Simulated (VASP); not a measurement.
# PtSeO in VASP: single point with PBE

Aim: the single point of PtSeO with PBE.

Program: VASP 6.6.1. These are calculated values, not measurements. Logs are shortened: lines on timing, memory, paths and dates and some standing lists are left out, and cuts for length are marked.

## 1. The cell of the first run

The cell holds a slab with vacuum, 3 atoms: a = 3.438 Å, b = 3.438 Å, c = 29.296 Å, α = 90.00°, β = 90.00°, γ = 120.00°.

## 2. Single point, PBE, non-collinear spin, zero start, spin-orbit coupling

INCAR

```
SYSTEM = PtSeO
ALGO = Normal
DIPOL = 0.5 0.5 0.307
EDIFF = 1E-6
ENCUT = 520
GGA = PE
GGA_COMPAT = .FALSE.
IDIPOL = 3
ISIF = 2
ISMEAR = -1
LASPH = .TRUE.
LCHARG = .TRUE.
LDIPOL = .TRUE.
LMAXMIX = 4
LORBIT = 11
LORBMOM = .TRUE.
LREAL = .FALSE.
LSORBIT = .TRUE.
LVACPOTAV = .TRUE.
LVHAR = .TRUE.
LWAVE = .FALSE.
MAGMOM = 0 0 0 0 0 0 0 0 0
NBANDS = 35
NELM = 150
PREC = Accurate
SIGMA = 0.02
```

KPOINTS

```
k-points
0
G
  6 6 1
  0 0 0
```

POSCAR

```
PtSeO
1.0
    3.4379100751      0.0000000000      0.0000000000
   -1.7189550376      2.9773174610      0.0000000000
    0.0000000000      0.0000000000     29.2963762120
Pt O Se
1 1 1
Direct
    0.0000000000      0.0000000000      0.3114578267
    0.3333333333      0.6666666667      0.3434677413
    0.6666666667      0.3333333333      0.2666901228
```

Potentials or basis: VASP PAW PBE potentials, release 64 (Pt, O, Se).

Run with:

```console
> cat potpaw_PBE.64/Pt/POTCAR potpaw_PBE.64/O/POTCAR potpaw_PBE.64/Se/POTCAR > POTCAR
> mpirun -np 1 vasp_ncl > vasp.out
```

OUTCAR:

```text
SYSTEM = PtSeO
   EDIFF = 1E-6
   ENCUT = 520
   GGA = PE
   ISIF = 2
   ISMEAR = -1
   LASPH = .TRUE.
   LORBIT = 11
   LREAL = .FALSE.
   LSORBIT = .TRUE.
   NELM = 150
   PREC = Accurate

 ion  position               nearest neighbor table
   1  0.000  0.000  0.311-   2 2.20   2 2.20   2 2.20   3 2.38   3 2.38   3 2.38
   2  0.333  0.667  0.343-   1 2.20   1 2.20   1 2.20
   3  0.667  0.333  0.267-   1 2.38   1 2.38   1 2.38

  LATTYP: Found a hexagonal cell.
 ALAT       =     3.4379100751
 C/A-ratio  =     8.5215655942

  Lattice vectors:

 A1 = (   3.4379100751,   0.0000000000,   0.0000000000)
 A2 = (  -1.7189550376,   2.9773174610,   0.0000000000)
 A3 = (   0.0000000000,   0.0000000000,  29.2963762120)

Analysis of symmetry for initial positions (statically):
=====================================================================
 Subroutine PRICEL returns:
 Original cell was already a primitive cell.

 Routine SETGRP: Setting up the symmetry group for a
 hexagonal supercell.

 Subroutine GETGRP returns: Found  6 space group operations
 (whereof  6 operations were pure point group operations)
 out of a pool of 24 trial point group operations.

The static configuration has the point symmetry C_3v.

Analysis of symmetry for dynamics (positions and initial velocities):
=====================================================================
 Subroutine PRICEL returns:
 Original cell was already a primitive cell.

 Routine SETGRP: Setting up the symmetry group for a
 hexagonal supercell.

 Subroutine GETGRP returns: Found  6 space group operations
 (whereof  6 operations were pure point group operations)
 out of a pool of 24 trial point group operations.

The dynamic configuration has the point symmetry C_3v.

Analysis of structural, dynamic, and magnetic symmetry:
=====================================================================
 Subroutine PRICEL returns:
 Original cell was already a primitive cell.

 Routine SETGRP: Setting up the symmetry group for a
 hexagonal supercell.

 Subroutine GETGRP returns: Found  6 space group operations
 (whereof  6 operations were pure point group operations)
 out of a pool of 24 trial point group operations.

The overall configuration has the point symmetry C_3v.

 Subroutine INISYM returns: Found  6 space group operations
 (whereof  6 operations are pure point group operations),
 and found     1 'primitive' translations

----------------------------------------------------------------------------------------

                                     Primitive cell

  volume of cell :     299.8704

  direct lattice vectors                    reciprocal lattice vectors
     3.437910075  0.000000000  0.000000000     0.290874391  0.167936408  0.000000000
    -1.718955038  2.977317461  0.000000000     0.000000000  0.335872816  0.000000000
     0.000000000  0.000000000 29.296376212     0.000000000  0.000000000  0.034133914

  length of vectors
     3.437910075  3.437910075 29.296376212     0.335872816  0.335872816  0.034133914

  position of ions in fractional coordinates (direct lattice)
     0.000000000  0.000000000  0.311457827
     0.333333333  0.666666667  0.343467741
     0.666666667  0.333333333  0.266690123

  ion indices of the primitive-cell ions
   primitive index   ion index
                 1           1
                 2           2
                 3           3

----------------------------------------------------------------------------------------

 KPOINTS: k-points

Automatic generation of k-mesh.
 Grid dimensions read from file:
 generate k-points for:    6    6    1

 Generating k-lattice:

  Cartesian coordinates                     Fractional coordinates (reciprocal lattice)
     0.048479065  0.027989401  0.000000000     0.166666667  0.000000000  0.000000000
[... 84 lines left out ...]

 number of electron      21.9999999 magnetization      -0.0000000      0.0000000     -0.0000000

 dipolmoment           0.000000      0.000000      0.154040 electrons x Angstroem

 Free energy of the ion-electron system (eV)
  ---------------------------------------------------
  ext. energy  EPLUGINS =         0.00000000
  ---------------------------------------------------
  free energy    TOTEN  =       -15.64184515 eV

  energy without entropy =      -15.64184514  energy(sigma->0) =      -15.64184514

 E-fermi :  -3.9204     XC(G=0):  -2.1397

 val. band max:       -4.2847054893   @ k =   0.1667   0.1667   0.0000
 cond. band min:      -3.5774951779   @ k =   0.3333   0.3333   0.0000
 fundamental gap:      0.7072103114
 Fermi energy:        -3.9204477660

 k-point     1 :       0.0000    0.0000    0.0000
  band No.  band energies     occupation
      1     -21.7373      1.00000
      2     -21.7373      1.00000
      3     -18.5986      1.00000
      4     -18.5986      1.00000
      5     -10.5731      1.00000
      6     -10.5731      1.00000
[... 359 lines left out ...]
     33       4.9880      0.00000
     34       5.0216      0.00000
 [bands above 34 left out]

------------------------ aborting loop because EDIFF is reached ----------------------------------------

  FORCE on cell =-STRESS in cart. coord.  units (eV):
  Direction    XX          YY          ZZ          XY          YZ          ZX
  --------------------------------------------------------------------------------------
  -------------------------------------------------------------------------------------
  Total        1.5430587      1.5430587      0.8199015     -0.0000000      0.0000000      0.0000000
  in kB        8.2444080      8.2444080      4.3806513     -0.0000000      0.0000000      0.0000000
  external PRESSURE =       6.9564891 kB  Pullay stress =       0.0000000 kB

 VOLUME and BASIS-vectors are now :
 -----------------------------------------------------------------------------
  energy-cutoff  :      520.00
  volume of cell :      299.87
      direct lattice vectors                 reciprocal lattice vectors
     3.437910075  0.000000000  0.000000000     0.290874391  0.167936408  0.000000000
    -1.718955038  2.977317461  0.000000000     0.000000000  0.335872816  0.000000000
     0.000000000  0.000000000 29.296376212     0.000000000  0.000000000  0.034133914

 POSITION                                       TOTAL-FORCE (eV/Angst)
 -----------------------------------------------------------------------------------
      0.00000      0.00000      9.12459         0.000000      0.000000      0.268197
     -0.00000      1.98488     10.06236         0.000000     -0.000000      0.220924
      1.71896      0.99244      7.81305        -0.000000      0.000000     -0.489121
 -----------------------------------------------------------------------------------
    total drift:                                0.000000     -0.000000     -0.000087

  FREE ENERGIE OF THE ION-ELECTRON SYSTEM (eV)
  ---------------------------------------------------
  free  energy   TOTEN  =       -15.6418451451 eV

  energy  without entropy=      -15.6418451436  energy(sigma->0) =      -15.64184514

 vacuum level on the upper side and lower side of the slab         3.208         0.487

 orbital moment (x)

 # of ion     p       d       tot
 ----------------------------------------
  1         0.000  -0.000  -0.000
  2         0.000   0.000   0.000
  3         0.000  -0.000  -0.000
 ----------------------------------------
            0.000  -0.000  -0.000

 orbital moment (y)

 # of ion     p       d       tot
 ----------------------------------------
  1        -0.000   0.000   0.000
  2        -0.000   0.000  -0.000
  3        -0.000   0.000  -0.000
 ----------------------------------------
           -0.000   0.000   0.000

 orbital moment (z)

 # of ion     p       d       tot
 ----------------------------------------
  1         0.000  -0.000  -0.000
  2        -0.000   0.000  -0.000
  3         0.000  -0.000  -0.000
 ----------------------------------------
           -0.000  -0.000  -0.000

 Spin-Orbit-Coupling matrix elements

 Ion:    1  E_soc:     -0.8132095
 l=   1
     0.0000000    -0.0309300    -0.0335100
    -0.0309300     0.0000000    -0.0309300
    -0.0335100    -0.0309300     0.0000000
 l=   2
     0.0000000    -0.0233227     0.0000000    -0.0233227    -0.0795675
    -0.0233227     0.0000000    -0.0544891    -0.0293985    -0.0233227
     0.0000000    -0.0544891     0.0000000    -0.0544891     0.0000000
    -0.0233227    -0.0293985    -0.0544891     0.0000000    -0.0233227
    -0.0795675    -0.0233227     0.0000000    -0.0233227     0.0000000
 l=   3
     0.0000000     0.0000000     0.0000000     0.0000000     0.0000000     0.0000000     0.0000000
     0.0000000     0.0000000     0.0000000     0.0000000     0.0000000     0.0000000     0.0000000
     0.0000000     0.0000000     0.0000000     0.0000000     0.0000000     0.0000000     0.0000000
     0.0000000     0.0000000     0.0000000     0.0000000     0.0000000     0.0000000     0.0000000
[... 29 lines left out ...]
 l=   2
     0.0000000     0.0000055     0.0000000     0.0000055    -0.0000032
     0.0000055     0.0000000    -0.0000033     0.0000016     0.0000055
     0.0000000    -0.0000033     0.0000000    -0.0000033     0.0000000
     0.0000055     0.0000016    -0.0000033     0.0000000     0.0000055
    -0.0000032     0.0000055     0.0000000     0.0000055     0.0000000
 l=   3
     0.0000000     0.0000000     0.0000000     0.0000000     0.0000000     0.0000000     0.0000000
     0.0000000     0.0000000     0.0000000     0.0000000     0.0000000     0.0000000     0.0000000
     0.0000000     0.0000000     0.0000000     0.0000000     0.0000000     0.0000000     0.0000000
     0.0000000     0.0000000     0.0000000     0.0000000     0.0000000     0.0000000     0.0000000
     0.0000000     0.0000000     0.0000000     0.0000000     0.0000000     0.0000000     0.0000000
     0.0000000     0.0000000     0.0000000     0.0000000     0.0000000     0.0000000     0.0000000
     0.0000000     0.0000000     0.0000000     0.0000000     0.0000000     0.0000000     0.0000000

 total charge

# of ion       s       p       d       tot
------------------------------------------
    1        0.659   0.704   7.937   9.300
    2        1.583   3.260   0.000   4.843
    3        1.477   2.317   0.090   3.883
--------------------------------------------------
tot          3.719   6.281   8.027  18.027

 magnetization (x)

# of ion       s       p       d       tot
------------------------------------------
    1       -0.000   0.000   0.000   0.000
    2        0.000   0.000   0.000   0.000
    3        0.000  -0.000   0.000  -0.000
--------------------------------------------------
tot          0.000   0.000   0.000   0.000

 magnetization (y)

# of ion       s       p       d       tot
------------------------------------------
    1        0.000   0.000   0.000   0.000
    2        0.000   0.000   0.000   0.000
    3        0.000   0.000   0.000   0.000
--------------------------------------------------
tot          0.000   0.000   0.000   0.000

 magnetization (z)

# of ion       s       p       d       tot
------------------------------------------
    1       -0.000  -0.000   0.000   0.000
    2        0.000   0.000   0.000   0.000
    3       -0.000   0.000  -0.000   0.000
--------------------------------------------------
tot         -0.000   0.000   0.000   0.000
```

It took 9.6 min on 1 thread of Intel Xeon 8481C, shared host; peak memory 1.1 GiB.

What came out:

```
Free energy                                           : -15.6418 eV
Largest force                                         : 0.489 eV/Å
Net moment                                            : 0.00 μB per cell
Valence electrons inside the program's atomic spheres : Pt 9.30; O 4.84; Se 3.88
```

Forces on the atoms (eV/Å):
```
Pt   0.000  0.000  0.268
O    0.000  0.000  0.221
Se   0.000  0.000 -0.489
```

Moments on the atoms (μB; x, y, z):
```
Pt  0.00 0.00 0.00
O   0.00 0.00 0.00
Se  0.00 0.00 0.00
```
